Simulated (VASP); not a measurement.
# Ta3Si3N (I-4m2) in VASP: single point with PBE

Aim: the single point of Ta3Si3N with PBE.

Everything below comes from runs of VASP 6.6.1. Logs are shortened: lines on timing, memory, paths and dates and some standing lists are left out, and cuts for length are marked.

### 1 The cell of the first run

It takes space group I-4m2 (No. 119, tetragonal). The conventional cell has a = 5.187 Å, b = 5.187 Å, c = 8.603 Å, α = 90.00°, β = 90.00°, γ = 90.00°. Ta (site symmetry 2mm) has 5 Si at 2.45 to 3.30 Å and 2 Ta at 2.61 Å and 2 N at 2.61 Å within 3.3 Å. Ta (site symmetry -4m2) has 6 Si at 2.57 to 3.37 Å and 4 Ta at 2.61 Å within 3.4 Å. Si (site symmetry 2mm) has 1 N at 1.74 Å within 2.3 Å. Si (site symmetry -4m2) has 2 Ta at 2.45 Å and 4 Si at 2.63 Å within 3.2 Å. Within 2.3 Å of N (site symmetry -4m2) lie 2 Si at 1.74 Å.

The cell was generated, and may not be a known phase.

### 2 Single point, PBE

The input, INCAR:

```
SYSTEM = Ta3Si3N
ALGO = Normal
EDIFF = 1E-6
ENCUT = 600
GGA = PE
GGA_COMPAT = .False.
ISIF = 2
ISMEAR = 0
LASPH = .True.
LCHARG = .False.
LREAL = .False.
LWAVE = .False.
NBANDS = 34
NELM = 120
PREC = Accurate
SIGMA = 0.15
```

The input, KPOINTS:

```
k-points
0
Gamma
  3 3 3
  0 0 0
```

The input, POSCAR:

```
Ta3Si3N
1.0
   -2.5937302929      2.5937302929      4.3015561874
    2.5937302929     -2.5937302929      4.3015561874
    2.5937302929      2.5937302929     -4.3015561874
Ta Si N
3 3 1
Direct
    0.7149888919      0.7149888919      0.0000000000
    0.2850111081      0.2850111081      0.0000000000
    0.2500000000      0.7500000000      0.5000000000
    0.5481797449      0.0481797449      0.5000000000
    0.9518202551      0.4518202551      0.5000000000
    0.0000000000      0.0000000000      0.0000000000
    0.7500000000      0.2500000000      0.5000000000
```

Potentials or basis: VASP PAW PBE potentials, release 64 (Ta_pv, Si, N).

On the command line:

```sh
> cat potpaw_PBE.64/Ta_pv/POTCAR potpaw_PBE.64/Si/POTCAR potpaw_PBE.64/N/POTCAR > POTCAR
> mpirun -np 1 vasp_std > vasp.out
```

OUTCAR:

```text
SYSTEM = Ta3Si3N
   EDIFF = 1E-6
   ENCUT = 600
   GGA = PE
   ISIF = 2
   ISMEAR = 0
   LASPH = .True.
   LREAL = .False.
   NELM = 120
   PREC = Accurate

 ion  position               nearest neighbor table
   1  0.715  0.715  0.000-   6 2.45   7 2.61   3 2.61   3 2.61   7 2.61   4 2.96   4 2.96   5 3.30
                             5 3.30
   2  0.285  0.285  0.000-   6 2.45   3 2.61   7 2.61   3 2.61   7 2.61   5 2.96   5 2.96   4 3.30
                             4 3.30
   3  0.250  0.750  0.500-   4 2.57   5 2.57   2 2.61   1 2.61   2 2.61   1 2.61   6 3.37   6 3.37
                             6 3.37   6 3.37
   4  0.548  0.048  0.500-   7 1.74   3 2.57   6 2.63   6 2.63   1 2.96   1 2.96   2 3.30   2 3.30

   5  0.952  0.452  0.500-   7 1.74   3 2.57   6 2.63   6 2.63   2 2.96   2 2.96   1 3.30   1 3.30

   6  0.000  0.000  0.000-   1 2.45   2 2.45   4 2.63   5 2.63   4 2.63   5 2.63   3 3.37   3 3.37
                             3 3.37   3 3.37
   7  0.750  0.250  0.500-   4 1.74   5 1.74   2 2.61   1 2.61   2 2.61   1 2.61

  LATTYP: Found a body centered tetragonal cell.
 ALAT       =     5.1874605858
 C/A-ratio  =     1.6584439019

  Lattice vectors:

 A1 = (  -2.5937302929,   2.5937302929,   4.3015561874)
 A2 = (   2.5937302929,  -2.5937302929,   4.3015561874)
 A3 = (   2.5937302929,   2.5937302929,  -4.3015561874)

Analysis of symmetry for initial positions (statically):
=====================================================================
 Subroutine PRICEL returns:
 Original cell was already a primitive cell.

 Routine SETGRP: Setting up the symmetry group for a
 body centered tetragonal supercell.

 Subroutine GETGRP returns: Found  8 space group operations
 (whereof  8 operations were pure point group operations)
 out of a pool of 16 trial point group operations.

The static configuration has the point symmetry D_2d.

Analysis of symmetry for dynamics (positions and initial velocities):
=====================================================================
 Subroutine PRICEL returns:
 Original cell was already a primitive cell.

 Routine SETGRP: Setting up the symmetry group for a
 body centered tetragonal supercell.

 Subroutine GETGRP returns: Found  8 space group operations
 (whereof  8 operations were pure point group operations)
 out of a pool of 16 trial point group operations.

The dynamic configuration has the point symmetry D_2d.

 Subroutine INISYM returns: Found  8 space group operations
[... 91 lines left out ...]
   NSW    =      0    number of steps for IOM
   IBRION =     -1    ionic relax: 0-MD 1-quasi-New 2-CG
   NFREE  =      0    steps in history (QN), initial steepest desc. (CG)
   ISIF   =      2    stress and relaxation
   ISYM   =      2    0-nonsym 1-usesym 2-fastsym
   POTIM  = 0.5000    time-step for ionic-motion
   TEBEG  =    0.0;   TEEND  =   0.0 temperature during run
   PSTRESS=    0.0 pullay stress
   NELECT =      50.0000    total number of electrons
   NUPDOWN=      -1.0000    fix difference up-down
   EMIN   =  10.00;   EMAX   =-10.00  energy-range for DOS
   EFERMI =   0.00;   METHOD = LEGACY
   ISMEAR =     0;   SIGMA  =   0.15  broadening in eV -4-tet -1-fermi 0-gaus
   EFERMI_NEDOS =   21; number of points for ismear=-14 and -15
   IALGO  =     38    algorithm
   IMIX   =      4    mixing-type and parameters
     AMIX     =   0.40;   BMIX     =  1.00
     AMIX_MAG =   1.60;   BMIX_MAG =  1.00
  volume/ion in A,a.u.               =      16.54       111.59
  Fermi-wavevector in a.u.,A,eV,Ry     =   1.237522  2.338578 20.836804  1.531462
  Thomas-Fermi vector in A             =   2.372086
   LORBIT       =      0    0 simple, 1 ext, 2 COOP (PROOUT), +10 PAW based schemes
   GGA     = PE    functional components
   LHFCALC =     F    Hartree Fock is set to
   AEXX    =    0.0000 exact exchange contribution
   IVDW    =     0    specifies the selected vdW correction
   LEPSILON=     F    determine dielectric tensor
   LRPA    =     F    only Hartree local field effects (RPA)
 non-spin polarized calculation
 Gauss-broadening in eV      SIGMA  =   0.15
  energy-cutoff  :      600.00
  volume of cell :      115.75
 maximum number of plane-waves:      3905
 NGX is ok and might be reduce to    48

 number of electron      50.0000001 magnetization

 Free energy of the ion-electron system (eV)
  ---------------------------------------------------
  ext. energy  EPLUGINS =         0.00000000
  ---------------------------------------------------
  free energy    TOTEN  =       -55.34640158 eV

  energy without entropy =      -55.29880590  energy(sigma->0) =      -55.32260374

 E-fermi :   6.7265     XC(G=0): -11.3827

 val. band max:        6.6297178827   @ k =   0.3333   0.3333   0.0000
 cond. band min:       6.7480160757   @ k =   0.3333  -0.0000   0.0000
 fundamental gap:      0.1182981930
 Fermi energy:         6.7265370236

 k-point     1 :       0.0000    0.0000    0.0000
  band No.  band energies     occupation
      1     -28.5165      2.00000
      2     -28.5165      2.00000
      3     -28.3044      2.00000
      4     -28.3044      2.00000
      5     -27.9966      2.00000
      6     -27.9929      2.00000
[... 211 lines left out ...]
     33      10.5121      0.00000
     34      11.0837      0.00000

------------------------ aborting loop because EDIFF is reached ----------------------------------------

  FORCE on cell =-STRESS in cart. coord.  units (eV):
  Direction    XX          YY          ZZ          XY          YZ          ZX
  --------------------------------------------------------------------------------------
  -------------------------------------------------------------------------------------
  Total       -0.0605098     -0.0605098      0.2887703      0.0000000     -0.0000000      0.0000000
  in kB       -0.8375308     -0.8375308      3.9969421      0.0000000     -0.0000000      0.0000000
  external PRESSURE =       0.7739602 kB  Pullay stress =       0.0000000 kB

 VOLUME and BASIS-vectors are now :
 -----------------------------------------------------------------------------
  energy-cutoff  :      600.00
  volume of cell :      115.75
      direct lattice vectors                 reciprocal lattice vectors
    -2.593730293  2.593730293  4.301556187     0.000000000  0.192772549  0.116237003
     2.593730293 -2.593730293  4.301556187     0.192772549  0.000000000  0.116237003
     2.593730293  2.593730293 -4.301556187     0.192772549  0.192772549  0.000000000

 POSITION                                       TOTAL-FORCE (eV/Angst)
 -----------------------------------------------------------------------------------
      0.00000      0.00000      6.15113        -0.000000      0.000000      0.009351
      0.00000      0.00000      2.45198        -0.000000      0.000000     -0.009351
      2.59373      0.00000      2.15078        -0.000000      0.000000      0.000000
      0.00000      2.59373      0.41450         0.000000     -0.000000      0.029047
     -0.00000      2.59373      3.88706         0.000000     -0.000000     -0.029047
      0.00000      0.00000      0.00000        -0.000000      0.000000     -0.000000
      0.00000      2.59373      2.15078        -0.000000      0.000000      0.000000
 -----------------------------------------------------------------------------------
    total drift:                               -0.000000      0.000000     -0.000000

  FREE ENERGIE OF THE ION-ELECTRON SYSTEM (eV)
  ---------------------------------------------------
  free  energy   TOTEN  =       -55.3464015843 eV

  energy  without entropy=      -55.2988058986  energy(sigma->0) =      -55.32260374
```

It took 56 s on 1 thread of Intel Xeon 8481C, shared host; peak memory 0.32 GiB.

Results:

| Quantity | Value |
| --- | --- |
| Free energy | -55.3464 eV |
| Pressure | 0.1 GPa |
| Largest force | 0.029 eV/Å |
| Band gap on the k mesh | zero (bands 25 and 26 overlap by 0.28 eV) |

Forces in eV/Å, atoms in the order of the input:
```
Ta   0.000  0.000  0.009
Ta   0.000  0.000 -0.009
Ta   0.000  0.000  0.000
Si   0.000  0.000  0.029
Si   0.000  0.000 -0.029
Si   0.000  0.000  0.000
N    0.000  0.000  0.000
```

Caveat: the k points lie up to 0.47 Å⁻¹ apart; spin-orbit coupling is left out, which moves the levels of the heavy elements.

The gap in the log of VASP goes by the Fermi energy; the results here count the filled bands.